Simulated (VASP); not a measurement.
# BaZrS3 (Pnma) in VASP: single point with PBEsol

Aim: the single point of BaZrS3 with PBEsol.

All numbers are computed with VASP 6.6.1; they aren't measurements. Logs are shortened: lines on timing, memory, paths and dates and some standing lists are left out, and cuts for length are marked.

## (1) The cell of the first run

It takes space group Pnma (No. 62, orthorhombic). The conventional cell has a = 7.061 Å, b = 9.977 Å, c = 7.014 Å, α = 90.00°, β = 90.00°, γ = 90.00°. Within 4.4 Å of Ba (site symmetry m) lie 12 S at 3.15 to 4.27 Å and 6 Zr at 4.04 to 4.38 Å. Zr (site symmetry -1) has 6 S at 2.54 to 2.55 Å within 3.3 Å. Within 3.3 Å of S (site symmetry m) lie 2 Zr at 2.54 Å and 2 Ba at 3.15 to 3.18 Å. Within 3.7 Å of S (site symmetry 1) lie 2 Zr at 2.54 to 2.55 Å and 3 Ba at 3.16 to 3.42 Å and 8 S at 3.57 to 3.62 Å.

## (2) Single point, PBEsol

INCAR

```
SYSTEM = BaZrS3
ALGO = Normal
EDIFF = 1E-6
ENCUT = 500
GGA = PS
GGA_COMPAT = .FALSE.
ISIF = 2
ISMEAR = 0
KPAR = 4
LASPH = .TRUE.
LCHARG = .FALSE.
LREAL = .FALSE.
LWAVE = .FALSE.
NBANDS = 96
NELM = 120
PREC = Accurate
SIGMA = 0.01
```

KPOINTS

```
k-points
0
G
  4 4 4
  0 0 0
```

POSCAR

```
BaZrS3
1.0
    7.0610000000      0.0000000000      0.0000000000
    0.0000000000      9.9770000000      0.0000000000
    0.0000000000      0.0000000000      7.0140000000
Ba Zr S
4 4 12
Direct
    0.0500420111      0.2500000000      0.0102986657
    0.4499579889      0.7500000000      0.5102986657
    0.5500420111      0.2500000000      0.4897013343
    0.9499579889      0.7500000000      0.9897013343
    0.0000000000      0.0000000000      0.5000000000
    0.5000000000      0.0000000000      0.0000000000
    0.5000000000      0.5000000000      0.0000000000
    0.0000000000      0.5000000000      0.5000000000
    0.9941677679      0.2500000000      0.5648081646
    0.5058322321      0.7500000000      0.0648081646
    0.4941677679      0.2500000000      0.9351918354
    0.0058322321      0.7500000000      0.4351918354
    0.2100123071      0.9660064377      0.7894665110
    0.2899876929      0.0339935623      0.2894665110
    0.7100123071      0.5339935623      0.7105334890
    0.7899876929      0.4660064377      0.2105334890
    0.7899876929      0.0339935623      0.2105334890
    0.7100123071      0.9660064377      0.7105334890
    0.2899876929      0.4660064377      0.2894665110
    0.2100123071      0.5339935623      0.7894665110
```

Potentials or basis: VASP PAW PBE potentials, release 64 (Ba_sv, Zr_sv, S).

On the command line:

```
$ cat potpaw_PBE.64/Ba_sv/POTCAR potpaw_PBE.64/Zr_sv/POTCAR potpaw_PBE.64/S/POTCAR > POTCAR
$ mpirun -np 4 vasp_std > vasp.out
```

OUTCAR:

```text
SYSTEM = BaZrS3
   EDIFF = 1E-6
   ENCUT = 500
   GGA = PS
   ISIF = 2
   ISMEAR = 0
   LASPH = .TRUE.
   LREAL = .FALSE.
   NELM = 120
   PREC = Accurate

 ion  position               nearest neighbor table
   1  0.050  0.250  0.010-   9 3.15  16 3.16  17 3.16  11 3.18  14 3.37  19 3.37  13 3.42  20 3.42
                             6 4.04   7 4.04   5 4.26   8 4.26
   2  0.450  0.750  0.510-  10 3.15  15 3.16  18 3.16  12 3.18  13 3.37  20 3.37  19 3.42  14 3.42
                             5 4.04   8 4.04   7 4.26   6 4.26
   3  0.550  0.250  0.490-  11 3.15  14 3.16  19 3.16   9 3.18  17 3.37  16 3.37  18 3.42  15 3.42
                             5 4.04   8 4.04   7 4.26   6 4.26
   4  0.950  0.750  0.990-  12 3.15  13 3.16  20 3.16  10 3.18  18 3.37  15 3.37  16 3.42  17 3.42
                             6 4.04   7 4.04   5 4.26   8 4.26
   5  0.000  0.000  0.500-   9 2.54  12 2.54  13 2.54  17 2.54  14 2.55  18 2.55   2 4.04   3 4.04
                             1 4.26   4 4.26
   6  0.500  0.000  0.000-  10 2.54  11 2.54  14 2.54  18 2.54  17 2.55  13 2.55   1 4.04   4 4.04
                             3 4.26   2 4.26
   7  0.500  0.500  0.000-  10 2.54  11 2.54  15 2.54  19 2.54  16 2.55  20 2.55   1 4.04   4 4.04
                             3 4.26   2 4.26
   8  0.000  0.500  0.500-   9 2.54  12 2.54  16 2.54  20 2.54  19 2.55  15 2.55   2 4.04   3 4.04
                             1 4.26   4 4.26
   9  0.994  0.250  0.565-   5 2.54   8 2.54   1 3.15   3 3.18
  10  0.506  0.750  0.065-   6 2.54   7 2.54   2 3.15   4 3.18
  11  0.494  0.250  0.935-   6 2.54   7 2.54   3 3.15   1 3.18
  12  0.006  0.750  0.435-   5 2.54   8 2.54   4 3.15   2 3.18
  13  0.210  0.966  0.789-   5 2.54   6 2.55   4 3.16   2 3.37   1 3.42
  14  0.290  0.034  0.289-   6 2.54   5 2.55   3 3.16   1 3.37   2 3.42
  15  0.710  0.534  0.711-   7 2.54   8 2.55   2 3.16   4 3.37   3 3.42
  16  0.790  0.466  0.211-   8 2.54   7 2.55   1 3.16   3 3.37   4 3.42
  17  0.790  0.034  0.211-   5 2.54   6 2.55   1 3.16   3 3.37   4 3.42
  18  0.710  0.966  0.711-   6 2.54   5 2.55   2 3.16   4 3.37   3 3.42
  19  0.290  0.466  0.289-   7 2.54   8 2.55   3 3.16   1 3.37   2 3.42
  20  0.210  0.534  0.789-   8 2.54   7 2.55   4 3.16   2 3.37   1 3.42

  LATTYP: Found a simple orthorhombic cell.
 ALAT       =     7.0140000000
 B/A-ratio  =     1.0067008839
 C/A-ratio  =     1.4224408326

  Lattice vectors:

 A1 = (   0.0000000000,   0.0000000000,   7.0140000000)
 A2 = (   7.0610000000,   0.0000000000,   0.0000000000)
 A3 = (   0.0000000000,   9.9770000000,   0.0000000000)

Analysis of symmetry for initial positions (statically):
=====================================================================
 Subroutine PRICEL returns:
 Original cell was already a primitive cell.

 Routine SETGRP: Setting up the symmetry group for a
 simple orthorhombic supercell.

[... 169 lines left out ...]
   EMIN   =  10.00;   EMAX   =-10.00  energy-range for DOS
   EFERMI =   0.00;   METHOD = LEGACY
   ISMEAR =     0;   SIGMA  =   0.01  broadening in eV -4-tet -1-fermi 0-gaus
   EFERMI_NEDOS =   21; number of points for ismear=-14 and -15
   IALGO  =     38    algorithm
   IMIX   =      4    mixing-type and parameters
     AMIX     =   0.40;   BMIX     =  1.00
     AMIX_MAG =   1.60;   BMIX_MAG =  1.00
  volume/ion in A,a.u.               =      24.71       166.72
  Fermi-wavevector in a.u.,A,eV,Ry     =   1.124184  2.124400 17.194911  1.263790
  Thomas-Fermi vector in A             =   2.260855
   LORBIT       =      0    0 simple, 1 ext, 2 COOP (PROOUT), +10 PAW based schemes
   GGA     = PS    functional components
   LHFCALC =     F    Hartree Fock is set to
   AEXX    =    0.0000 exact exchange contribution
   IVDW    =     0    specifies the selected vdW correction
   LEPSILON=     F    determine dielectric tensor
   LRPA    =     F    only Hartree local field effects (RPA)
 non-spin polarized calculation
 Gauss-broadening in eV      SIGMA  =   0.01
  energy-cutoff  :      500.00
  volume of cell :      494.12
 maximum number of plane-waves:     12612
 NGX is ok and might be reduce to    54

 number of electron     159.9999998 magnetization

 Free energy of the ion-electron system (eV)
  ---------------------------------------------------
  ext. energy  EPLUGINS =         0.00000000
  ---------------------------------------------------
  free energy    TOTEN  =      -134.91320327 eV

  energy without entropy =     -134.91320327  energy(sigma->0) =     -134.91320327

 E-fermi :   3.8936     XC(G=0):  -9.7322

 val. band max:        3.7781223222   @ k =   0.0000   0.0000   0.0000
 cond. band min:       4.7029390150   @ k =   0.0000   0.0000   0.0000
 fundamental gap:      0.9248166928
 Fermi energy:         3.8935811710

 k-point     1 :       0.0000    0.0000    0.0000
  band No.  band energies     occupation
      1     -44.9701      2.00000
      2     -44.9698      2.00000
      3     -44.9696      2.00000
      4     -44.9694      2.00000
      5     -23.0676      2.00000
      6     -23.0637      2.00000
[... 2269 lines left out ...]
     91       6.9882      0.00000
     92       6.9882      0.00000

 [... further k-points ...]

 [bands above 92 left out]

------------------------ aborting loop because EDIFF is reached ----------------------------------------

  FORCE on cell =-STRESS in cart. coord.  units (eV):
  Direction    XX          YY          ZZ          XY          YZ          ZX
  --------------------------------------------------------------------------------------
  -------------------------------------------------------------------------------------
  Total       -1.4149183     -3.4425108     -3.5187648      0.0000000      0.0000000     -0.0000000
  in kB       -4.5878585    -11.1623065    -11.4095596      0.0000000      0.0000000     -0.0000000
  external PRESSURE =      -9.0532415 kB  Pullay stress =       0.0000000 kB

 VOLUME and BASIS-vectors are now :
 -----------------------------------------------------------------------------
  energy-cutoff  :      500.00
  volume of cell :      494.12
      direct lattice vectors                 reciprocal lattice vectors
     7.061000000  0.000000000  0.000000000     0.141623000  0.000000000  0.000000000
     0.000000000  9.977000000  0.000000000     0.000000000  0.100230530  0.000000000
     0.000000000  0.000000000  7.014000000     0.000000000  0.000000000  0.142571999

 POSITION                                       TOTAL-FORCE (eV/Angst)
 -----------------------------------------------------------------------------------
      0.35335      2.49425      0.07223        -0.013857      0.000000      0.003458
      3.17715      7.48275      3.57923         0.013857      0.000000      0.003458
      3.88385      2.49425      3.43477        -0.013857      0.000000     -0.003458
      6.70765      7.48275      6.94177         0.013857      0.000000     -0.003458
      0.00000      0.00000      3.50700         0.000000      0.000000     -0.000000
      3.53050      0.00000      0.00000         0.000000      0.000000     -0.000000
[... 12 lines left out ...]
      2.04760      4.64935      2.03032        -0.020271      0.021589     -0.011266
      1.48290      5.32765      5.53732         0.020271     -0.021589     -0.011266
 -----------------------------------------------------------------------------------
    total drift:                               -0.000000     -0.000000     -0.000000

  FREE ENERGIE OF THE ION-ELECTRON SYSTEM (eV)
  ---------------------------------------------------
  free  energy   TOTEN  =      -134.9132032710 eV

  energy  without entropy=     -134.9132032710  energy(sigma->0) =     -134.91320327
```

OSZICAR:

```text
N       E                     dE             d eps       ncg     rms          rms(c)
DAV:   1     0.128410829708E+04    0.12841E+04   -0.73090E+04  5192   0.147E+03
DAV:   2    -0.103152302295E+02   -0.12944E+04   -0.12499E+04  6552   0.347E+02
DAV:   3    -0.136802554448E+03   -0.12649E+03   -0.12536E+03  6776   0.998E+01
DAV:   4    -0.145039763482E+03   -0.82372E+01   -0.82260E+01  8256   0.231E+01
DAV:   5    -0.145659395797E+03   -0.61963E+00   -0.61955E+00  7760   0.443E+00    0.334E+01
DAV:   6    -0.134821325135E+03    0.10838E+02   -0.32928E+01  6024   0.149E+01    0.157E+01
DAV:   7    -0.134940749799E+03   -0.11942E+00   -0.49187E+00  7672   0.495E+00    0.783E+00
DAV:   8    -0.134921438945E+03    0.19311E-01   -0.62818E-01  6536   0.235E+00    0.227E+00
DAV:   9    -0.134913784967E+03    0.76540E-02   -0.13641E-01  6168   0.118E+00    0.550E-01
DAV:  10    -0.134912136241E+03    0.16487E-02   -0.14382E-02  6704   0.401E-01    0.246E-01
DAV:  11    -0.134913199427E+03   -0.10632E-02   -0.27764E-03  6568   0.187E-01    0.105E-01
DAV:  12    -0.134913184155E+03    0.15271E-04   -0.48540E-04  6080   0.712E-02    0.272E-02
DAV:  13    -0.134913196390E+03   -0.12235E-04   -0.42948E-05  6504   0.205E-02    0.124E-02
DAV:  14    -0.134913202916E+03   -0.65259E-05   -0.77626E-06  5624   0.910E-03    0.405E-03
DAV:  15    -0.134913203271E+03   -0.35466E-06   -0.14018E-06  3688   0.461E-03
   1 F= -.13491320E+03 E0= -.13491320E+03  d E =-.112344E-61
```

stdout:

```text
POSCAR found type information on POSCAR BaZrS
 POSCAR found :  3 types and      20 ions
 scaLAPACK will be used
 -----------------------------------------------------------------------------
|                                                                             |
|                                                                             |
|     You have a (more or less) 'large supercell' and for larger cells it     |
|     might be more efficient to use real-space projection operators.         |
|     Therefore, try LREAL= Auto in the INCAR file.                           |
|     Mind: For very accurate calculation, you might also keep the            |
|     reciprocal projection scheme (i.e. LREAL=.FALSE.).                      |
|                                                                             |
 -----------------------------------------------------------------------------

 -----------------------------------------------------------------------------
|                                                                             |
|                                                                             |
|     You enforced a specific xc type in the INCAR file but a different       |
|     I HOPE YOU KNOW WHAT YOU ARE DOING!                                     |
|                                                                             |
 -----------------------------------------------------------------------------

 LDA part: xc-table for (Slater+PW92), standard interpolation
 POSCAR, INCAR and KPOINTS ok, starting setup
 FFT: planning ... GRIDC
 FFT: planning ... GRID_SOFT
 FFT: planning ... GRID
 WAVECAR not read
 entering main loop
```

Wall time 17 min (4 MPI ranks of AMD EPYC 7R43 (Zen 3), shared host); peak memory 1.1 GiB.

What came out:

```
Free energy            : -134.9132 eV
Pressure               : -0.9 GPa
Largest force          : 0.042 eV/Å
Band gap on the k mesh : 0.92 eV
```

Forces in eV/Å, atoms in the order of the input:
```
Ba  -0.014  0.000  0.003
Ba   0.014  0.000  0.003
Ba  -0.014  0.000 -0.003
Ba   0.014  0.000 -0.003
Zr   0.000  0.000  0.000
Zr   0.000  0.000  0.000
Zr   0.000  0.000  0.000
Zr   0.000  0.000  0.000
S    0.032  0.000 -0.026
S   -0.032  0.000 -0.026
S    0.032  0.000  0.026
S   -0.032  0.000  0.026
S    0.020  0.022 -0.011
S   -0.020 -0.022 -0.011
S    0.020 -0.022  0.011
S   -0.020  0.022  0.011
S   -0.020 -0.022  0.011
S    0.020  0.022  0.011
S   -0.020  0.022 -0.011
S    0.020 -0.022 -0.011
```

Caveat: the PAW data sets were made with another functional, which shifts forces and pressure a little; spin-orbit coupling is left out, which moves the levels of the heavy elements. A k mesh can miss the band edges.
